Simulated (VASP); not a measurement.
# Zr (P6/mmm) in VASP: single point with r2SCAN

Aim: the single point of Zr with r2SCAN.

Program: VASP 6.6.1. These are calculated values, not measurements. Logs are shortened: lines on timing, memory, paths and dates and some standing lists are left out, and cuts for length are marked.

### 1 The cell of the first run

It takes space group P6/mmm (No. 191, hexagonal). The conventional cell has a = 5.107 Å, b = 5.107 Å, c = 3.196 Å, α = 90.00°, β = 90.00°, γ = 120.00°. Zr (site symmetry 6/mmm) has 14 Zr at 3.20 to 3.35 Å within 4.2 Å. Within 3.9 Å of Zr (site symmetry -6m2) lie 11 Zr at 2.95 to 3.35 Å.

This isn't the form of Zr at room conditions, which is hcp.

### 2 Single point, r2SCAN, collinear spin (24.06 Å³/atom)

POSCAR

```
Zr
1.0
    5.1065004895      0.0000000000      0.0000000000
   -2.5532502448      4.4223591484      0.0000000000
    0.0000000000      0.0000000000      3.1960028502
Zr
3
Direct
    0.0000000000      0.0000000000      1.0000000000
    0.3333333333      0.6666666667      0.5000000000
    0.6666666667      0.3333333333      0.5000000000
```

INCAR.step1

```
SYSTEM = Zr
PREC     = Accurate       ! precision mode
ENCUT    = 520            ! plane-wave cutoff, eV
ISMEAR   = -1             ! smearing method
SIGMA    = 0.05           ! smearing width, eV
LREAL    = .FALSE.        ! projectors in reciprocal space
LASPH    = .TRUE.         ! aspherical terms in the spheres
NELM     = 150            ! most SCF steps
ISPIN    = 2              ! spin polarisation
MAGMOM   = 1 1 1          ! initial moments
LMAXMIX  = 4              ! l up to which the mixer works
NBANDS   = 29             ! bands
GGA      = PE             ! functional
ALGO     = Normal         ! electronic algorithm
EDIFF    = 1E-4           ! SCF threshold, eV
LWAVE    = .TRUE.         ! write WAVECAR
LCHARG   = .FALSE.        ! write CHGCAR
```

INCAR.step2

```
SYSTEM = Zr
PREC     = Accurate       ! precision mode
ENCUT    = 520            ! plane-wave cutoff, eV
EDIFF    = 1E-6           ! SCF threshold, eV
ISMEAR   = -1             ! smearing method
SIGMA    = 0.05           ! smearing width, eV
LREAL    = .FALSE.        ! projectors in reciprocal space
LASPH    = .TRUE.         ! aspherical terms in the spheres
NELM     = 150            ! most SCF steps
ALGO     = Normal         ! electronic algorithm
ISIF     = 2              ! what is computed and relaxed
LWAVE    = .FALSE.        ! write WAVECAR
LCHARG   = .FALSE.        ! write CHGCAR
ISPIN    = 2              ! spin polarisation
MAGMOM   = 1 1 1          ! initial moments
LORBIT   = 11             ! projections on sites
LMAXMIX  = 4              ! l up to which the mixer works
METAGGA  = R2SCAN         ! meta-GGA
LMIXTAU  = .TRUE.       
NBANDS   = 29             ! bands
ISTART   = 1
```

KPOINTS

```
regular mesh
0
G
  8 8 11
  0 0 0
```

Potentials or basis: VASP PAW PBE potentials, release 64 (Zr_sv).

Command:

```
$ cat potpaw_PBE.64/Zr_sv/POTCAR > POTCAR
$ cp INCAR.step1 INCAR
$ mpirun -np 1 vasp_std > vasp.out
$ cp INCAR.step2 INCAR
$ mpirun -np 1 vasp_std > vasp.out
```

OUTCAR:

```text
SYSTEM = Zr
   PREC = Accurate
   ENCUT = 520
   EDIFF = 1E-6
   ISMEAR = -1
   LREAL = .FALSE.
   LASPH = .TRUE.
   NELM = 150
   ISIF = 2
   ISPIN = 2
   LORBIT = 11
   METAGGA = R2SCAN
   ISTART = 1

 ion  position               nearest neighbor table
   1  0.000  0.000  0.000-   2 3.35   3 3.35   2 3.35   3 3.35   3 3.35   3 3.35   2 3.35   2 3.35
                             3 3.35   3 3.35   2 3.35   2 3.35
   2  0.333  0.667  0.500-   3 2.95   3 2.95   3 2.95   1 3.35   1 3.35   1 3.35   1 3.35   1 3.35
                             1 3.35
   3  0.667  0.333  0.500-   2 2.95   2 2.95   2 2.95   1 3.35   1 3.35   1 3.35   1 3.35   1 3.35
                             1 3.35

  LATTYP: Found a hexagonal cell.
 ALAT       =     5.1065004895
 C/A-ratio  =     0.6258694887

  Lattice vectors:

 A1 = (   5.1065004895,   0.0000000000,   0.0000000000)
 A2 = (  -2.5532502448,   4.4223591484,   0.0000000000)
 A3 = (   0.0000000000,   0.0000000000,   3.1960028502)

Analysis of symmetry for initial positions (statically):
=====================================================================
 Subroutine PRICEL returns:
 Original cell was already a primitive cell.

 Routine SETGRP: Setting up the symmetry group for a
 hexagonal supercell.

 Subroutine GETGRP returns: Found 24 space group operations
 (whereof 24 operations were pure point group operations)
 out of a pool of 24 trial point group operations.

The static configuration has the point symmetry D_6h.

Analysis of symmetry for dynamics (positions and initial velocities):
=====================================================================
 Subroutine PRICEL returns:
 Original cell was already a primitive cell.

 Routine SETGRP: Setting up the symmetry group for a
 hexagonal supercell.

 Subroutine GETGRP returns: Found 24 space group operations
 (whereof 24 operations were pure point group operations)
 out of a pool of 24 trial point group operations.

The dynamic configuration has the point symmetry D_6h.

Analysis of structural, dynamic, and magnetic symmetry:
=====================================================================
 Subroutine PRICEL returns:
 Original cell was already a primitive cell.

 Routine SETGRP: Setting up the symmetry group for a
 hexagonal supercell.

 Subroutine GETGRP returns: Found 24 space group operations
 (whereof 24 operations were pure point group operations)
 out of a pool of 24 trial point group operations.

The overall configuration has the point symmetry D_6h.

 Subroutine INISYM returns: Found 24 space group operations
 (whereof 24 operations are pure point group operations),
 and found     1 'primitive' translations

----------------------------------------------------------------------------------------

                                     Primitive cell

  volume of cell :      72.1746

  direct lattice vectors                    reciprocal lattice vectors
     5.106500490  0.000000000  0.000000000     0.195828827  0.113061826  0.000000000
    -2.553250245  4.422359148  0.000000000     0.000000000  0.226123652  0.000000000
     0.000000000  0.000000000  3.196002850     0.000000000  0.000000000  0.312890835

  length of vectors
     5.106500490  5.106500490  3.196002850     0.226123652  0.226123652  0.312890835

  position of ions in fractional coordinates (direct lattice)
     0.000000000  0.000000000  0.000000000
     0.333333333  0.666666667  0.500000000
     0.666666667  0.333333333  0.500000000

  ion indices of the primitive-cell ions
   primitive index   ion index
                 1           1
                 2           2
                 3           3

----------------------------------------------------------------------------------------

 KPOINTS: regular mesh

Automatic generation of k-mesh.
 Grid dimensions read from file:
 generate k-points for:    8    8   11

 Generating k-lattice:

  Cartesian coordinates                     Fractional coordinates (reciprocal lattice)
     0.024478603  0.014132728  0.000000000     0.125000000  0.000000000  0.000000000
     0.000000000  0.028265456  0.000000000     0.000000000  0.125000000  0.000000000
     0.000000000  0.000000000  0.028444621     0.000000000  0.000000000  0.090909091

  Length of vectors
     0.028265456  0.028265456  0.028444621

  Shift w.r.t. Gamma in fractional coordinates (k-lattice)
     0.000000000  0.000000000  0.000000000

 Subroutine IBZKPT returns following result:
 ===========================================

 Found     60 irreducible k-points:

 Following reciprocal coordinates:
            Coordinates               Weight
  0.000000  0.000000  0.000000      1.000000
  0.125000  0.000000  0.000000      6.000000
  0.250000  0.000000  0.000000      6.000000
  0.375000  0.000000  0.000000      6.000000
  0.500000  0.000000  0.000000      3.000000
  0.125000  0.125000  0.000000      6.000000
[... 16 lines left out ...]
  0.250000  0.000000  0.181818     12.000000
  0.375000  0.000000  0.181818     12.000000
 [... further k-points ...]
   k-points           NKPTS =     60   k-points in BZ     NKDIM =     60   number of bands    NBANDS=     29
   number of dos      NEDOS =    301   number of ions     NIONS =      3
   total plane-waves  NPLWV =  38400
   dimension x,y,z NGX =    40 NGY =   40 NGZ =   24
   dimension x,y,z NGXF=    80 NGYF=   80 NGZF=   48
   ions per type =               3
   NGX,Y,Z   is equivalent  to a cutoff of  13.02, 13.02, 12.48 a.u.
   NGXF,Y,Z  is equivalent  to a cutoff of  26.04, 26.04, 24.97 a.u.
 SYSTEM =  Zr
   PREC   = accura    normal or accurate (medium, high low for compatibility)
   ISTART =      1    job   : 0-new  1-cont  2-samecut
   ICHARG =      0    charge: 1-file 2-atom 10-const
   ISPIN  =      2    spin polarized calculation?
   LNONCOLLINEAR =      F non collinear calculations
   LSORBIT =      F    spin-orbit coupling
   LASPH  =      T    aspherical Exc in radial PAW
   ENCUT  =  520.0 eV  38.22 Ry    6.18 a.u.   9.49  9.49  5.94*2*pi/ulx,y,z
   NELM   =    150;   NELMIN=  2; NELMDL=  0     # of ELM steps
   EDIFF  = 0.1E-05   stopping-criterion for ELM
   LREAL  =      F    real-space projection
   EDIFFG = 0.1E-04   stopping-criterion for IOM
   NSW    =      0    number of steps for IOM
   IBRION =     -1    ionic relax: 0-MD 1-quasi-New 2-CG
   NFREE  =      0    steps in history (QN), initial steepest desc. (CG)
   ISIF   =      2    stress and relaxation
   ISYM   =      2    0-nonsym 1-usesym 2-fastsym
   POTIM  = 0.5000    time-step for ionic-motion
   TEBEG  =    0.0;   TEEND  =   0.0 temperature during run
   PSTRESS=    0.0 pullay stress
   NELECT =      36.0000    total number of electrons
   NUPDOWN=      -1.0000    fix difference up-down
   EMIN   =  10.00;   EMAX   =-10.00  energy-range for DOS
   EFERMI =   0.00;   METHOD = LEGACY
   ISMEAR =    -1;   SIGMA  =   0.05  broadening in eV -4-tet -1-fermi 0-gaus
   EFERMI_NEDOS =   21; number of points for ismear=-14 and -15
   IALGO  =     38    algorithm
   IMIX   =      4    mixing-type and parameters
     AMIX     =   0.40;   BMIX     =  1.00
     AMIX_MAG =   1.60;   BMIX_MAG =  1.00
  volume/ion in A,a.u.               =      24.06       162.35
  Fermi-wavevector in a.u.,A,eV,Ry     =   1.298317  2.453464 22.934356  1.685628
  Thomas-Fermi vector in A             =   2.429653
   LORBIT       =     11    0 simple, 1 ext, 2 COOP (PROOUT), +10 PAW based schemes
   METAGGA = R2SCAN    functional components
   LHFCALC =     F    Hartree Fock is set to
   AEXX    =    0.0000 exact exchange contribution
   IVDW    =     0    specifies the selected vdW correction
   LEPSILON=     F    determine dielectric tensor
   LRPA    =     F    only Hartree local field effects (RPA)
 spin polarized calculation
  energy-cutoff  :      520.00
  volume of cell :       72.17
 maximum number of plane-waves:      1986
 NGX is ok and might be reduce to    40

 number of electron      36.0000000 magnetization       0.0000055

 number of electron      36.0000000 magnetization      -0.0000034

 Free energy of the ion-electron system (eV)
  ---------------------------------------------------
  ext. energy  EPLUGINS =         0.00000000
  ---------------------------------------------------
  free energy    TOTEN  =       -68.26718131 eV

  energy without entropy =      -68.24463300  energy(sigma->0) =      -68.25590715

 E-fermi :   8.5781     XC(G=0): -11.7918

 val. band max:        8.5643654778   @ k =   0.2500   0.1250   0.0909
 cond. band min:       8.6137093407   @ k =   0.2500   0.0000   0.0909
 fundamental gap:      0.0493438630
 Fermi energy:         8.5780974138

 spin component 1

 k-point     1 :       0.0000    0.0000    0.0000
  band No.  band energies     occupation
      1     -42.1470      1.00000
      2     -41.8651      1.00000
      3     -41.6883      1.00000
      4     -19.5528      1.00000
      5     -19.5528      1.00000
      6     -19.5335      1.00000
[... 21 lines left out ...]
     28      14.0864      0.00000
     29      17.1384      0.00000

 k-point     2 :       0.1250    0.0000    0.0000
  band No.  band energies     occupation
      1     -42.1450      1.00000
      2     -41.8609      1.00000
      3     -41.6948      1.00000
      4     -19.6528      1.00000
      5     -19.6304      1.00000
      6     -19.4305      1.00000
[... 696 lines left out ...]
 k-point    24 :       0.3750    0.0000    0.1818
  band No.  band energies     occupation
      1     -42.1206      1.00000
      2     -41.8146      1.00000
      3     -41.7227      1.00000
      4     -19.7424      1.00000
      5     -19.5740      1.00000
      6     -19.3717      1.00000
[... 21 lines left out ...]
     28      13.6776      0.00000
     29      14.2383      0.00000

 [... further k-points ...]

 spin component 2

 k-point     1 :       0.0000    0.0000    0.0000
  band No.  band energies     occupation
      1     -42.1470      1.00000
      2     -41.8651      1.00000
      3     -41.6883      1.00000
      4     -19.5528      1.00000
      5     -19.5528      1.00000
      6     -19.5335      1.00000
[... 21 lines left out ...]
     28      14.0864      0.00000
     29      17.1382      0.00000

 k-point     2 :       0.1250    0.0000    0.0000
  band No.  band energies     occupation
      1     -42.1450      1.00000
      2     -41.8609      1.00000
      3     -41.6948      1.00000
      4     -19.6528      1.00000
      5     -19.6304      1.00000
      6     -19.4305      1.00000
[... 696 lines left out ...]
 k-point    24 :       0.3750    0.0000    0.1818
  band No.  band energies     occupation
      1     -42.1206      1.00000
      2     -41.8146      1.00000
      3     -41.7227      1.00000
      4     -19.7424      1.00000
      5     -19.5740      1.00000
      6     -19.3717      1.00000
[... 21 lines left out ...]
     28      13.6776      0.00000
     29      14.2383      0.00000

 [... further k-points ...]

------------------------ aborting loop because EDIFF is reached ----------------------------------------

  FORCE on cell =-STRESS in cart. coord.  units (eV):
  Direction    XX          YY          ZZ          XY          YZ          ZX
  --------------------------------------------------------------------------------------
  -------------------------------------------------------------------------------------
  Total       -1.5553138     -1.5553138     -1.6849915      0.0000000      0.0000000     -0.0000000
  in kB      -34.5258259    -34.5258259    -37.4044903      0.0000000      0.0000000     -0.0000000
  external PRESSURE =     -35.4853807 kB  Pullay stress =       0.0000000 kB

 VOLUME and BASIS-vectors are now :
 -----------------------------------------------------------------------------
  energy-cutoff  :      520.00
  volume of cell :       72.17
      direct lattice vectors                 reciprocal lattice vectors
     5.106500490  0.000000000  0.000000000     0.195828827  0.113061826  0.000000000
    -2.553250245  4.422359148  0.000000000     0.000000000  0.226123652  0.000000000
     0.000000000  0.000000000  3.196002850     0.000000000  0.000000000  0.312890835

 POSITION                                       TOTAL-FORCE (eV/Angst)
 -----------------------------------------------------------------------------------
      0.00000      0.00000      0.00000         0.000000     -0.000000      0.000000
     -0.00000      2.94824      1.59800        -0.000000      0.000000      0.000000
      2.55325      1.47412      1.59800         0.000000     -0.000000     -0.000000
 -----------------------------------------------------------------------------------
    total drift:                                0.000000      0.000000      0.000000

  FREE ENERGIE OF THE ION-ELECTRON SYSTEM (eV)
  ---------------------------------------------------
  free  energy   TOTEN  =       -68.2671813051 eV

  energy  without entropy=      -68.2446330013  energy(sigma->0) =      -68.25590715

 total charge

# of ion       s       p       d       tot
------------------------------------------
    1        2.208   5.986   1.425   9.619
    2        2.216   5.954   1.638   9.808
    3        2.216   5.954   1.638   9.808
--------------------------------------------------
tot          6.641  17.894   4.701  29.235

 magnetization (x)

# of ion       s       p       d       tot
------------------------------------------
    1        0.000   0.000   0.000   0.000
    2       -0.000  -0.000  -0.000  -0.000
    3       -0.000  -0.000  -0.000  -0.000
--------------------------------------------------
tot          0.000   0.000   0.000   0.000
```

It took 24 min on 1 thread of AMD EPYC 7R43 (Zen 3), shared host; peak memory 0.3 GiB.

What came out:

| Quantity | Value |
| --- | --- |
| Free energy | -68.2672 eV |
| Pressure | -3.5 GPa |
| Band gap on the k mesh | zero (filled and empty bands overlap) |
| Net moment | 0.00 μB per cell |
| Valence electrons inside the program's atomic spheres | Zr 9.62, 9.81 (each value once) |

Caveat: the cell stands under tension; the PAW data sets were made with another functional, which shifts forces and pressure a little.

The gap in the log of VASP goes by the Fermi energy; the results here count the filled bands.